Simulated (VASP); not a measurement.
WSe2, 3 atoms in the cell. The cell holds a slab with vacuum, 3 atoms: a = 3.291 Å, b = 3.291 Å, c = 30.722 Å, α = 90.00°, β = 90.00°, γ = 120.00°. 

| Property | Result |
| --- | --- |
| Program | VASP 6.6.1 |
| Task | relaxation of cell and atoms |
| Functional | LDA |
| Potentials or basis | VASP PAW LDA potentials, release 64 (W_sv, Se) |
| Cutoff | 600 eV |
| k mesh | 12 × 12 × 1 |
| Occupations | fermi-dirac, width 0.02 eV |
| Spin | no spin polarisation |
| Dipole correction | yes |
| Further INCAR settings | ALGO = Normal; EDIFF = 1e-06; IBRION = 2; EDIFFG = -0.005; NSW = 80; ISIF = 3 |

Potentials or basis: VASP PAW LDA potentials, release 64 (W_sv, Se).

Launch:

```sh
$ cat potpaw_LDA.64/W_sv/POTCAR potpaw_LDA.64/Se/POTCAR > POTCAR
$ mpirun -np 1 vasp_std > vasp.out
```

Hardware: 1 thread of Intel(R) Xeon(R) 6975P-C (Granite Rapids) (shared host).

**Question.** How long does it take, and how much memory?

**Answer.** Run time: 7.8 min on 1 thread of Intel(R) Xeon(R) 6975P-C (Granite Rapids), on a shared host, peak memory 0.43 GiB. Counts: scf iterations 97, k points 19, ion steps 7.
